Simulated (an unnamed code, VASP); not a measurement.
## CO2 in VASP and in the unnamed code

```
C O
1.0
    -1.99315    1.99315    3.02553
     1.99315   -1.99315    3.02553
     1.99315    1.99315   -3.02553
C O
2 4
Direct
  0.00000 0.00000 0.00000
  0.75000 0.25000 0.50000
  0.37500 0.29235 0.41735
  0.70765 0.12500 0.08265
  0.87500 0.95765 0.58265
  0.04235 0.62500 0.91735
```

Alike in both runs: task single point; functional r2SCAN; k mesh 8 × 8 × 8; no spin polarisation.

|  | VASP | unnamed code |
| --- | --- | --- |
| version | VASP 6.6.1 | unnamed code |
| potentials or method | VASP PAW PBE potentials, release 64 (C, O) | plane waves, PAW |
| plane-wave cutoff (eV) | 520 | 500 |
| occupations | gaussian, width 0.01 eV | fixed |
| valence electrons in the cell | 32 | 32 |

|  | VASP | unnamed code | unnamed code less VASP |
| --- | --- | --- | --- |
| gap on the k mesh at the Fermi level (eV) | 8.25 | 8.36 | +0.107 |
| pressure (GPa) | -12.8 | -14.8 | -1.98 |
| traceless stress, the component that is largest in VASP (GPa) | 0.51 | 0.76 | +0.254 |
| rms of the force components (eV/Å) | 0.314 | 0.373 | +0.0582 |

VASP's potentials were made for PBE, not for r2SCAN. Atom by atom the forces differ by 0.058 eV/Å (rms over components).

Run times:

- unnamed code: 2.9 s of wall time on 2 threads of an Intel Xeon 6975P-C (Granite Rapids), started by `dft run input.yaml --threads 2 --pin off --max-ram 3686MiB --backend cpu --events-out ev --progress --plain --runs-dir out`.

Each run was timed once on a shared host, so it is rough. A time includes anything else that the run computed. The unnamed code was a development build.
